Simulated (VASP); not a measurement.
Set up this calculation in VASP 6.6.1, as the native input.

```yaml
Task: single point
Functional: RPBE
Dispersion: D3(BJ)
Potentials_or_basis: VASP PAW PBE potentials, release 64 (Co)
Cutoff: 520 eV
k_mesh: 12 × 12 × 4
Occupations: fermi-dirac, width 0.05 eV
Spin: collinear spin, ferromagnetic start
Starting_moments: "[2.0, 2.0, 2.0, 2.0] μB"
Dipole_correction: no
Further_INCAR_settings: ALGO = Normal; EDIFF = 1e-06; NBANDS = 30
```

The structure of Co lies in POSCAR:

```
Co
1.0
    2.4539803297      0.0000000000      0.0000000000
   -1.2269901649      2.1252093060      0.0000000000
    0.0000000000      0.0000000000      8.0339487160
Co
4
Direct
    0.6666666667      0.3333333333      0.7500000000
    0.0000000000      0.0000000000      0.5000000000
    0.3333333333      0.6666666667      0.2500000000
    0.0000000000      0.0000000000      0.0000000000
```

The input as run:

INCAR

```
ALGO = Normal
EDIFF = 1E-6
ENCUT = 520
GGA = RP
ISIF = 2
ISMEAR = -1
ISPIN = 2
IVDW = 12
LASPH = T
LCHARG = F
LMAXMIX = 4
LORBIT = 11
LREAL = F
LWAVE = F
MAGMOM = 2 2 2 2
NBANDS = 30
NELM = 150
PREC = Accurate
SIGMA = 0.05
```

KPOINTS

```
k-points
0
Gamma
  12 12 4
```

Potentials or basis: VASP PAW PBE potentials, release 64 (Co).

Command:

```sh
$ cat potpaw_PBE.64/Co/POTCAR > POTCAR
$ mpirun -np 1 vasp_std > vasp.out
```

It gave:

```yaml
Pressure: -17.4 GPa
Net_moment: 6.54 μB per cell
Site_moments: Co +1.66, +1.64 (each value once) μB
Valence_electrons_inside_the_program's_atomic_spheres: Co 8.34, 8.35 (each value once)
Dispersion_energy_per_atom: -2.189 eV
```

Caveat: the cell stands under tension; the dispersion term is far too large for a dense solid, which distorts pressure and volume; the PAW data sets were made with another functional, which shifts forces and pressure a little.

Wall time 73 s on 1 thread of AMD EPYC 9R45 96-Core Processor (Zen 5), on a shared host, peak memory 0.21 GiB.
